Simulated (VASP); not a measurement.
# Dy3Be2Se in VASP: further runs

Dy3Be2Se is run at these levels: PBE; tasks: single point.

All numbers are computed with VASP 6.6.1; they aren't measurements. Logs are shortened: lines on timing, memory, paths and dates and some standing lists are left out, and cuts for length are marked.

## (1) The cell of the first run

The typed cell holds 6 atoms: a = 5.042 Å, b = 5.042 Å, c = 5.653 Å, α = 90.00°, β = 90.00°, γ = 120.00°.

The cell was generated, and may not be a known phase.

## (2) Single point, PBE

INCAR

```
PREC     = Accurate       # precision mode
ENCUT    = 600            # plane-wave cutoff, eV
EDIFF    = 1E-6           # SCF threshold, eV
ISMEAR   = 0              # smearing method
SIGMA    = 0.1            # smearing width, eV
LREAL    = F              # projectors in reciprocal space
LASPH    = T              # aspherical terms in the spheres
NELM     = 200            # most SCF steps
ALGO     = Normal         # electronic algorithm
ISIF     = 2              # what is computed and relaxed
LWAVE    = F              # write WAVECAR
LCHARG   = F              # write CHGCAR
GGA      = PE             # functional
NBANDS   = 28             # bands
GGA_COMPAT= F            
LMAXMIX  = 6              # l up to which the mixer works
```

KPOINTS

```
regular mesh
0
Gamma
  6 6 2
```

POSCAR

```
Dy3Be2Se
1.0
    5.0418968442      0.0000000000      0.0000000000
   -2.5209484221      4.3664107504      0.0000000000
    0.0000000000      0.0000000000      5.6530421970
Dy Be Se
3 2 1
Direct
    0.3333333333      0.6666666667      1.0485772924
    0.6666666667      0.3333333333      1.0485772924
    0.0000000000      0.0000000000      0.5486611177
    0.3333333333      0.6666666667      0.5486043315
    0.6666666667      0.3333333333      0.5486043315
    0.0000000000      0.0000000000      0.0486481345
```

Potentials or basis: VASP PAW PBE potentials, release 64 (Dy_3, Be, Se), 4f in core.

Command:

```
cat potpaw_PBE.64/Dy_3/POTCAR potpaw_PBE.64/Be/POTCAR potpaw_PBE.64/Se/POTCAR > POTCAR
mpirun -np 1 vasp_std > vasp.out
```

OUTCAR:

```text
PREC = Accurate
   ENCUT = 600
   EDIFF = 1E-6
   ISMEAR = 0
   LREAL = F
   LASPH = T
   NELM = 200
   ISIF = 2
   GGA = PE

 ion  position               nearest neighbor table
   1  0.333  0.667  0.049-   4 2.83   4 2.83   2 2.91   2 2.91   2 2.91   6 2.91   6 2.91   6 2.91

   2  0.667  0.333  0.049-   5 2.83   5 2.83   1 2.91   1 2.91   1 2.91   6 2.91   6 2.91   6 2.91

   3  0.000  0.000  0.549-   6 2.83   6 2.83   4 2.91   5 2.91   5 2.91   4 2.91   5 2.91   4 2.91

   4  0.333  0.667  0.549-   1 2.83   1 2.83   3 2.91   3 2.91   3 2.91
   5  0.667  0.333  0.549-   2 2.83   2 2.83   3 2.91   3 2.91   3 2.91
   6  0.000  0.000  0.049-   3 2.83   3 2.83   2 2.91   1 2.91   2 2.91   1 2.91   2 2.91   1 2.91

  LATTYP: Found a hexagonal cell.
 ALAT       =     5.0418968442
 C/A-ratio  =     1.1212133789

  Lattice vectors:

 A1 = (   5.0418968442,   0.0000000000,   0.0000000000)
 A2 = (  -2.5209484221,   4.3664107504,   0.0000000000)
 A3 = (   0.0000000000,   0.0000000000,   5.6530421970)

Analysis of symmetry for initial positions (statically):
=====================================================================
 Subroutine PRICEL returns:
 Original cell was already a primitive cell.

 Routine SETGRP: Setting up the symmetry group for a
 hexagonal supercell.

 Subroutine GETGRP returns: Found 12 space group operations
 (whereof 12 operations were pure point group operations)
 out of a pool of 24 trial point group operations.

The static configuration has the point symmetry C_6v.

Analysis of symmetry for dynamics (positions and initial velocities):
=====================================================================
 Subroutine PRICEL returns:
 Original cell was already a primitive cell.

 Routine SETGRP: Setting up the symmetry group for a
 hexagonal supercell.

 Subroutine GETGRP returns: Found 12 space group operations
 (whereof 12 operations were pure point group operations)
 out of a pool of 24 trial point group operations.

The dynamic configuration has the point symmetry C_6v.

 Subroutine INISYM returns: Found 12 space group operations
 (whereof 12 operations are pure point group operations),
 and found     1 'primitive' translations

----------------------------------------------------------------------------------------

                                     Primitive cell

  volume of cell :     124.4517

  direct lattice vectors                    reciprocal lattice vectors
     5.041896844  0.000000000  0.000000000     0.198338052  0.114510528  0.000000000
    -2.520948422  4.366410750  0.000000000     0.000000000  0.229021056  0.000000000
     0.000000000  0.000000000  5.653042197     0.000000000  0.000000000  0.176895902

  length of vectors
     5.041896844  5.041896844  5.653042197     0.229021056  0.229021056  0.176895902

  position of ions in fractional coordinates (direct lattice)
     0.333333333  0.666666667  0.048577292
     0.666666667  0.333333333  0.048577292
     0.000000000  0.000000000  0.548661118
     0.333333333  0.666666667  0.548604332
     0.666666667  0.333333333  0.548604332
     0.000000000  0.000000000  0.048648134

  ion indices of the primitive-cell ions
   primitive index   ion index
                 1           1
                 2           2
                 3           3
                 4           4
                 5           5
                 6           6

----------------------------------------------------------------------------------------

 KPOINTS: regular mesh

Automatic generation of k-mesh.
 Grid dimensions read from file:
 generate k-points for:    6    6    2

 Generating k-lattice:

  Cartesian coordinates                     Fractional coordinates (reciprocal lattice)
     0.033056342  0.019085088  0.000000000     0.166666667  0.000000000  0.000000000
     0.000000000  0.038170176  0.000000000     0.000000000  0.166666667  0.000000000
     0.000000000  0.000000000  0.088447951     0.000000000  0.000000000  0.500000000

  Length of vectors
     0.038170176  0.038170176  0.088447951

  Shift w.r.t. Gamma in fractional coordinates (k-lattice)
     0.000000000  0.000000000  0.000000000

 Subroutine IBZKPT returns following result:
 ===========================================

 Found     14 irreducible k-points:

 Following reciprocal coordinates:
            Coordinates               Weight
  0.000000  0.000000  0.000000      1.000000
  0.166667 -0.000000  0.000000      6.000000
  0.333333 -0.000000  0.000000      6.000000
  0.500000 -0.000000  0.000000      3.000000
  0.166667  0.166667  0.000000      6.000000
  0.333333  0.166667  0.000000     12.000000
  0.333333  0.333333  0.000000      2.000000
  0.000000  0.000000  0.500000      1.000000
  0.166667 -0.000000  0.500000      6.000000
  0.333333 -0.000000  0.500000      6.000000
  0.500000 -0.000000  0.500000      3.000000
  0.166667  0.166667  0.500000      6.000000
  0.333333  0.166667  0.500000     12.000000
  0.333333  0.333333  0.500000      2.000000
   k-points           NKPTS =     14   k-points in BZ     NKDIM =     14   number of bands    NBANDS=     28
   number of dos      NEDOS =    301   number of ions     NIONS =      6
   total plane-waves  NPLWV =  76800
   dimension x,y,z NGX =    40 NGY =   40 NGZ =   48
   dimension x,y,z NGXF=    80 NGYF=   80 NGZF=   96
   ions per type =               3   2   1
   NGX,Y,Z   is equivalent  to a cutoff of  13.19, 13.19, 14.12 a.u.
   NGXF,Y,Z  is equivalent  to a cutoff of  26.38, 26.38, 28.23 a.u.
 SYSTEM =  unknown system
   PREC   = accura    normal or accurate (medium, high low for compatibility)
   ISTART =      0    job   : 0-new  1-cont  2-samecut
   ICHARG =      2    charge: 1-file 2-atom 10-const
   ISPIN  =      1    spin polarized calculation?
   LNONCOLLINEAR =      F non collinear calculations
   LSORBIT =      F    spin-orbit coupling
   LASPH  =      T    aspherical Exc in radial PAW
   ENCUT  =  600.0 eV  44.10 Ry    6.64 a.u.  10.07 10.07 11.29*2*pi/ulx,y,z
   NELM   =    200;   NELMIN=  2; NELMDL= -5     # of ELM steps
   EDIFF  = 0.1E-05   stopping-criterion for ELM
   LREAL  =      F    real-space projection
   EDIFFG = 0.1E-04   stopping-criterion for IOM
   NSW    =      0    number of steps for IOM
   IBRION =     -1    ionic relax: 0-MD 1-quasi-New 2-CG
   NFREE  =      0    steps in history (QN), initial steepest desc. (CG)
   ISIF   =      2    stress and relaxation
   ISYM   =      2    0-nonsym 1-usesym 2-fastsym
   POTIM  = 0.5000    time-step for ionic-motion
   TEBEG  =    0.0;   TEEND  =   0.0 temperature during run
   PSTRESS=    0.0 pullay stress
   NELECT =      37.0000    total number of electrons
   NUPDOWN=      -1.0000    fix difference up-down
   EMIN   =  10.00;   EMAX   =-10.00  energy-range for DOS
   EFERMI =   0.00;   METHOD = LEGACY
   ISMEAR =     0;   SIGMA  =   0.10  broadening in eV -4-tet -1-fermi 0-gaus
   EFERMI_NEDOS =   21; number of points for ismear=-14 and -15
   IALGO  =     38    algorithm
   IMIX   =      4    mixing-type and parameters
     AMIX     =   0.40;   BMIX     =  1.00
     AMIX_MAG =   1.60;   BMIX_MAG =  1.00
  volume/ion in A,a.u.               =      20.74       139.97
  Fermi-wavevector in a.u.,A,eV,Ry     =   1.092635  2.064781 16.243335  1.193851
  Thomas-Fermi vector in A             =   2.228905
   LORBIT       =      0    0 simple, 1 ext, 2 COOP (PROOUT), +10 PAW based schemes
   GGA     = PE    functional components
   LHFCALC =     F    Hartree Fock is set to
   AEXX    =    0.0000 exact exchange contribution
   IVDW    =     0    specifies the selected vdW correction
   LEPSILON=     F    determine dielectric tensor
   LRPA    =     F    only Hartree local field effects (RPA)
 non-spin polarized calculation
 Gauss-broadening in eV      SIGMA  =   0.10
  energy-cutoff  :      600.00
  volume of cell :      124.45
 maximum number of plane-waves:      4206
   NGX = 21   NGY = 21   NGZ = 23

 number of electron      37.0000001 magnetization

 Free energy of the ion-electron system (eV)
  ---------------------------------------------------
  ext. energy  EPLUGINS =         0.00000000
  ---------------------------------------------------
  free energy    TOTEN  =       -25.26101125 eV

  energy without entropy =      -25.24803770  energy(sigma->0) =      -25.25452448

 E-fermi :   4.6529     XC(G=0): -10.2660

 val. band max:        4.5705927441   @ k =   0.3333   0.1667   0.5000
 cond. band min:       4.6680527618   @ k =   0.3333  -0.0000   0.0000
 fundamental gap:      0.0974600177
 Fermi energy:         4.6528963889

 k-point     1 :       0.0000    0.0000    0.0000
  band No.  band energies     occupation
      1     -19.6684      2.00000
      2     -19.6684      2.00000
      3     -19.1088      2.00000
      4     -18.9738      2.00000
      5     -18.9738      2.00000
      6     -18.8243      2.00000
[... 20 lines left out ...]
     27       8.1098      0.00000
     28       8.1133      0.00000

 k-point     2 :       0.1667   -0.0000    0.0000
  band No.  band energies     occupation
      1     -19.7076      2.00000
      2     -19.6238      2.00000
      3     -19.0974      2.00000
      4     -18.9742      2.00000
      5     -18.9721      2.00000
      6     -18.8135      2.00000
[... 20 lines left out ...]
     27       7.2146      0.00000
     28       7.6849      0.00000

 k-point     3 :       0.3333   -0.0000    0.0000
  band No.  band energies     occupation
      1     -19.7784      2.00000
      2     -19.5261      2.00000
      3     -19.0761      2.00000
      4     -18.9794      2.00000
      5     -18.9706      2.00000
      6     -18.7778      2.00000
[... 306 lines left out ...]
      3     -19.0685      2.00000
      4     -19.0042      2.00000
      5     -18.9790      2.00000
      6     -18.8066      2.00000
[... 20 lines left out ...]
     27       7.9227      0.00000
     28       8.2274      0.00000

 k-point    14 :       0.3333    0.3333    0.5000
  band No.  band energies     occupation
      1     -19.9322      2.00000
      2     -19.0849      2.00000
      3     -19.0849      2.00000
      4     -19.0643      2.00000
      5     -18.9928      2.00000
      6     -18.9928      2.00000
[... 20 lines left out ...]
     27       8.1914      0.00000
     28       8.1914      0.00000

------------------------ aborting loop because EDIFF is reached ----------------------------------------

  FORCE on cell =-STRESS in cart. coord.  units (eV):
  Direction    XX          YY          ZZ          XY          YZ          ZX
  --------------------------------------------------------------------------------------
  -------------------------------------------------------------------------------------
  Total        0.4007191      0.4007191      0.2312146      0.0000000     -0.0000000      0.0000000
  in kB        5.1588133      5.1588133      2.9766317      0.0000000     -0.0000000      0.0000000
  external PRESSURE =       4.4314194 kB  Pullay stress =       0.0000000 kB

 VOLUME and BASIS-vectors are now :
 -----------------------------------------------------------------------------
  energy-cutoff  :      600.00
  volume of cell :      124.45
      direct lattice vectors                 reciprocal lattice vectors
     5.041896844  0.000000000  0.000000000     0.198338052  0.114510528  0.000000000
    -2.520948422  4.366410750  0.000000000     0.000000000  0.229021056  0.000000000
     0.000000000  0.000000000  5.653042197     0.000000000  0.000000000  0.176895902

 POSITION                                       TOTAL-FORCE (eV/Angst)
 -----------------------------------------------------------------------------------
     -0.00000      2.91094      0.27461         0.000000      0.000000      0.001084
      2.52095      1.45547      0.27461        -0.000000      0.000000      0.001084
      0.00000      0.00000      3.10160        -0.000000      0.000000     -0.001233
     -0.00000      2.91094      3.10128        -0.000000      0.000000     -0.000427
      2.52095      1.45547      3.10128         0.000000     -0.000000     -0.000427
      0.00000      0.00000      0.27501        -0.000000      0.000000     -0.000081
 -----------------------------------------------------------------------------------
    total drift:                                0.000000      0.000000      0.000068

  FREE ENERGIE OF THE ION-ELECTRON SYSTEM (eV)
  ---------------------------------------------------
  free  energy   TOTEN  =       -25.2610112537 eV

  energy  without entropy=      -25.2480377013  energy(sigma->0) =      -25.25452448
```

Wall time 38 s (1 thread of Intel Xeon 6975P-C (Granite Rapids), shared host); peak memory 0.29 GiB.

What came out:

* Free energy: -25.2610 eV
* Pressure: 0.4 GPa
* Band gap on the k mesh: zero (an odd number of electrons rules out a gap without spin polarisation)

Caveat: the k points lie up to 0.56 Å⁻¹ apart, too coarse for converged energies and pressures of a metal; spin-orbit coupling is left out, which moves the levels of the heavy elements; the 4f electrons are frozen in the core, so they carry no moment and show no levels; the run has no spin polarisation. Spin polarisation is off, so any magnetic state and its effect on volume and gap are missing.

## (3) Single point, PBE

This run uses another cell than the first one, of 20.86 Å³/atom.

INCAR

```
SYSTEM = Dy3Be2Se
PREC = Accurate
ENCUT = 600
EDIFF = 1E-6
ISMEAR = 0
SIGMA = 0.1
LREAL = .FALSE.
LASPH = .TRUE.
NELM = 200
ALGO = Normal
ISIF = 2
LWAVE = .FALSE.
LCHARG = .FALSE.
GGA = PE
NBANDS = 28
GGA_COMPAT = .FALSE.
LMAXMIX = 6
```

KPOINTS

```
regular mesh
0
G
  6 6 4
  0 0 0
```

POSCAR

```
Dy3Be2Se
1.0
    5.0551334112      0.0000000000      0.0000000000
   -2.5275667056      4.3778739536      0.0000000000
    0.0000000000      0.0000000000      5.6554127826
Dy Be Se
3 2 1
Direct
    0.3333333333      0.6666666667      0.0000000000
    0.6666666667      0.3333333333      0.0000000000
    0.0000000000      0.0000000000      0.5000000000
    0.3333333333      0.6666666667      0.5000000000
    0.6666666667      0.3333333333      0.5000000000
    0.0000000000      0.0000000000      0.0000000000
```

Potentials or basis: VASP PAW PBE potentials, release 64 (Dy_3, Be, Se), 4f in core.

Command:

```
cat potpaw_PBE.64/Dy_3/POTCAR potpaw_PBE.64/Be/POTCAR potpaw_PBE.64/Se/POTCAR > POTCAR
mpirun -np 1 vasp_std > vasp.out
```

OUTCAR:

```text
SYSTEM = Dy3Be2Se
   PREC = Accurate
   ENCUT = 600
   EDIFF = 1E-6
   ISMEAR = 0
   LREAL = .FALSE.
   LASPH = .TRUE.
   NELM = 200
   ISIF = 2
   GGA = PE

 ion  position               nearest neighbor table
   1  0.333  0.667  0.000-   4 2.83   4 2.83   2 2.92   6 2.92   2 2.92   6 2.92   6 2.92   2 2.92

   2  0.667  0.333  0.000-   5 2.83   5 2.83   1 2.92   6 2.92   1 2.92   6 2.92   6 2.92   1 2.92

   3  0.000  0.000  0.500-   6 2.83   6 2.83   4 2.92   5 2.92   4 2.92   5 2.92   5 2.92   4 2.92

   4  0.333  0.667  0.500-   1 2.83   1 2.83   3 2.92   3 2.92   3 2.92
   5  0.667  0.333  0.500-   2 2.83   2 2.83   3 2.92   3 2.92   3 2.92
[... 854 lines left out ...]
  Total        0.3129345      0.3129345      0.2331731      0.0000000      0.0000000      0.0000000
  in kB        4.0059345      4.0059345      2.9848936      0.0000000      0.0000000      0.0000000
  external PRESSURE =       3.6655875 kB  Pullay stress =       0.0000000 kB

 VOLUME and BASIS-vectors are now :
 -----------------------------------------------------------------------------
  energy-cutoff  :      600.00
  volume of cell :      125.16
      direct lattice vectors                 reciprocal lattice vectors
     5.055133411  0.000000000  0.000000000     0.197818716  0.114210689  0.000000000
    -2.527566706  4.377873954  0.000000000     0.000000000  0.228421378  0.000000000
     0.000000000  0.000000000  5.655412783     0.000000000  0.000000000  0.176821753

 POSITION                                       TOTAL-FORCE (eV/Angst)
 -----------------------------------------------------------------------------------
     -0.00000      2.91858      0.00000        -0.000000     -0.000000      0.000000
      2.52757      1.45929      0.00000        -0.000000      0.000000     -0.000000
      0.00000      0.00000      2.82771         0.000000     -0.000000      0.000000
     -0.00000      2.91858      2.82771        -0.000000      0.000000      0.000000
      2.52757      1.45929      2.82771         0.000000     -0.000000     -0.000000
      0.00000      0.00000      0.00000         0.000000     -0.000000      0.000000
 -----------------------------------------------------------------------------------
    total drift:                                0.000000     -0.000000      0.000000

  FREE ENERGIE OF THE ION-ELECTRON SYSTEM (eV)
  ---------------------------------------------------
  free  energy   TOTEN  =       -25.1779696973 eV

  energy  without entropy=      -25.1649049572  energy(sigma->0) =      -25.17143733
```

OSZICAR:

```text
N       E                     dE             d eps       ncg     rms          rms(c)
DAV:   1     0.197885151097E+03    0.19789E+03   -0.17194E+04  1176   0.131E+03
DAV:   2    -0.415695791418E+01   -0.20204E+03   -0.19579E+03  1176   0.395E+02
DAV:   3    -0.242351604723E+02   -0.20078E+02   -0.19218E+02  1688   0.688E+01
DAV:   4    -0.252840209170E+02   -0.10489E+01   -0.10332E+01  1592   0.157E+01
DAV:   5    -0.253137876019E+02   -0.29767E-01   -0.29688E-01  1588   0.270E+00    0.352E+01
DAV:   6    -0.251552382329E+02    0.15855E+00   -0.48674E-01  1672   0.280E+00    0.211E+01
DAV:   7    -0.251911385848E+02   -0.35900E-01   -0.35553E-01  1732   0.311E+00    0.123E+00
DAV:   8    -0.251787314323E+02    0.12407E-01   -0.10051E-01  1656   0.145E+00    0.243E-01
DAV:   9    -0.251780466285E+02    0.68480E-03   -0.56834E-03  1536   0.408E-01    0.138E-01
DAV:  10    -0.251780073710E+02    0.39258E-04   -0.15406E-03  1688   0.183E-01    0.986E-02
DAV:  11    -0.251779729313E+02    0.34440E-04   -0.18184E-04  1676   0.757E-02    0.415E-02
DAV:  12    -0.251779699252E+02    0.30062E-05   -0.29092E-05  1736   0.274E-02    0.596E-03
DAV:  13    -0.251779696973E+02    0.22785E-06   -0.17476E-06  1016   0.748E-03
   1 F= -.25177970E+02 E0= -.25171437E+02  d E =-.130647E-01
```

Wall time 69 s (1 thread of Intel Xeon 6975P-C (Granite Rapids), shared host); peak memory 0.31 GiB.

What came out:

```yaml
Free_energy: -25.1780 eV
Pressure: 0.4 GPa
Band_gap_on_the_k_mesh: zero (an odd number of electrons rules out a gap without spin polarisation)
```

Stress tensor (GPa, compression positive):
```
0.40 0.00 0.00
0.00 0.40 0.00
0.00 0.00 0.30
```

Levels at points of the mesh, in eV from the Fermi level:
| k point | band 14 | band 15 | band 16 | band 17 | band 18 | band 19 | band 20 | band 21 | band 22 | band 23 |
| --- | --- | --- | --- | --- | --- | --- | --- | --- | --- | --- |
| (0.00, 0.00, 0.00) | -4.09 | -1.57 | -1.57 | -0.23 | 0.01 | 0.24 | 0.24 | 0.37 | 0.37 | 0.45 |
| (0.50, 0.00, 0.00) | -4.12 | -3.63 | -1.36 | -1.29 | -1.02 | -0.50 | 0.08 | 0.94 | 1.11 | 1.60 |
| (0.00, 0.00, 0.50) | -4.18 | -2.58 | -2.18 | -2.18 | 0.29 | 0.90 | 1.25 | 1.25 | 1.41 | 1.82 |
| (0.50, 0.00, 0.50) | -3.58 | -3.29 | -1.93 | -1.49 | -1.42 | -0.13 | 0.14 | 0.80 | 1.09 | 2.56 |

Caveat: spin-orbit coupling is left out, which moves the levels of the heavy elements; the 4f electrons are frozen in the core, so they carry no moment and show no levels; the run has no spin polarisation. Spin polarisation is off, so any magnetic state and its effect on volume and gap are missing.

The gap in the log of VASP goes by the Fermi energy; the results here count the filled bands.